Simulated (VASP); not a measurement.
Input of a VASP 6.6.1 run:

Contents of INCAR:

```
SYSTEM = SnO2
PREC     = Accurate       ! precision mode
ENCUT    = 520            ! plane-wave cutoff, eV
EDIFF    = 1E-7           ! SCF threshold, eV
ISMEAR   = -1             ! smearing method
SIGMA    = 0.02           ! smearing width, eV
LREAL    = .False.        ! projectors in reciprocal space
LASPH    = .True.         ! aspherical terms in the spheres
NELM     = 100            ! most SCF steps
ALGO     = Normal         ! electronic algorithm
ISIF     = 2              ! what is computed and relaxed
LWAVE    = .False.        ! write WAVECAR
LCHARG   = .False.        ! write CHGCAR
LDIPOL   = .True.       
IDIPOL   = 3            
DIPOL    = 0.5 0.5 0.312
GGA      = PE             ! functional
NBANDS   = 20             ! bands
```

The input KPOINTS:

```
Automatic mesh
0
Gamma
  12 12 1
  0 0 0
```

Contents of POSCAR:

```
SnO2
1.0
    3.0621037128      0.0000000000      0.0000000000
   -1.5310518564      2.6518596043      0.0000000000
    0.0000000000      0.0000000000     28.8864204808
Sn O
1 2
Direct
    0.3333333333      0.6666666667      0.3115650832
    0.6666666667      0.3333333333      0.3533665693
    0.6666666667      0.3333333333      0.2697635971
```

Potentials or basis: VASP PAW PBE potentials, release 64 (Sn_d, O).

Launch:

```sh
$ cat potpaw_PBE.64/Sn_d/POTCAR potpaw_PBE.64/O/POTCAR > POTCAR
$ mpirun -np 1 vasp_std > vasp.out
```

Task: What does it give for the band gap on the k mesh?

Result: 0.64 eV, indirect (least direct gap 1.36 eV).

Task: Predict the largest force.

Result: 0.720 eV/Å.

Forces on the atoms (eV/Å):
```
Sn   0.000  0.000  0.000
O    0.000  0.000  0.720
O    0.000  0.000 -0.720
```

Caveat: spin-orbit coupling is left out, which moves the levels of the heavy elements.

The PBE single point behind this (3 atoms in its input) took 90 s (wall time) on one MPI rank of AMD EPYC 9R45 (Zen 5). The host was shared with other jobs.
